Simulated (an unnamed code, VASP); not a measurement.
**MgO in VASP and in the unnamed code**

The input INCAR:

```
ALGO = Normal
EDIFF = 1E-6
ENCUT = 840
GGA = PE
GGA_COMPAT = F
ISIF = 2
ISMEAR = 0
LASPH = T
LCHARG = T
LELF = T
LREAL = F
LVHAR = T
LWAVE = F
NBANDS = 15
NELM = 120
PREC = Accurate
SIGMA = 0.1
```

File KPOINTS:

```
k-points
0
Gamma
  8 8 8
```

POSCAR

```
MgO
1.0
    0.0000000000      2.1012357976      2.1012357976
    2.1012357976      0.0000000000      2.1012357976
    2.1012357976      2.1012357976      0.0000000000
Mg O
1 1
Direct
    0.0000000000      0.0000000000      0.0000000000
    0.5000000000      0.5000000000      0.5000000000
```

Input for the unnamed code:

```yaml
crystal:
  lattice:
    - [0.0, 2.1012357976, 2.1012357976]
    - [2.1012357976, 0.0, 2.1012357976]
    - [2.1012357976, 2.1012357976, 0.0]
  atoms:
    - { symbol: Mg, position: [0.0, 0.0, 0.0] }
    - { symbol: O, position: [0.5, 0.5, 0.5] }
basis:
  ecutwfc: 420
kpoints:
  mp_grid: { grid: [8, 8, 8] }
hamiltonian:
  xc: pbe
scf:
  occupations: { method: gaussian, width: 0.1 }
output:
  forces: true
  stress: true
  eigenvalues: true
```

Alike in both runs: task single point; functional PBE; k mesh 8 × 8 × 8; occupations gaussian, width 0.1 eV; no spin polarisation.

|  | VASP | unnamed code |
| --- | --- | --- |
| version | VASP 6.6.1 | unnamed code |
| potentials or method | VASP PAW PBE potentials, release 64 (Mg_sv, O) | scalar-relativistic, plane waves, PAW |
| plane-wave cutoff (eV) | 840 | 420 |
| valence electrons in the cell | 16 | 16 |

The unnamed code gave:

* gap on the k mesh at the Fermi level (eV): 4.81
* least direct gap on the mesh (eV): 4.81
* pressure (GPa): 5.8

Question: Estimate VASP's values.

Answer: gap on the k mesh at the Fermi level (eV): 4.81; least direct gap on the mesh (eV): 4.81; pressure (GPa): 6.0.

Run times:

- unnamed code: 0.52 s of wall time on 2 threads of an Intel Xeon 6975P-C (Granite Rapids), started by `dft run input.yaml --threads 2 --pin off --max-ram 5120MiB --backend cpu --events-out ev --progress --plain --runs-dir out`.

Each run was timed once on a host shared with other jobs, which can slow it. A run may also have computed things that aren't shown. The unnamed code was a development build.
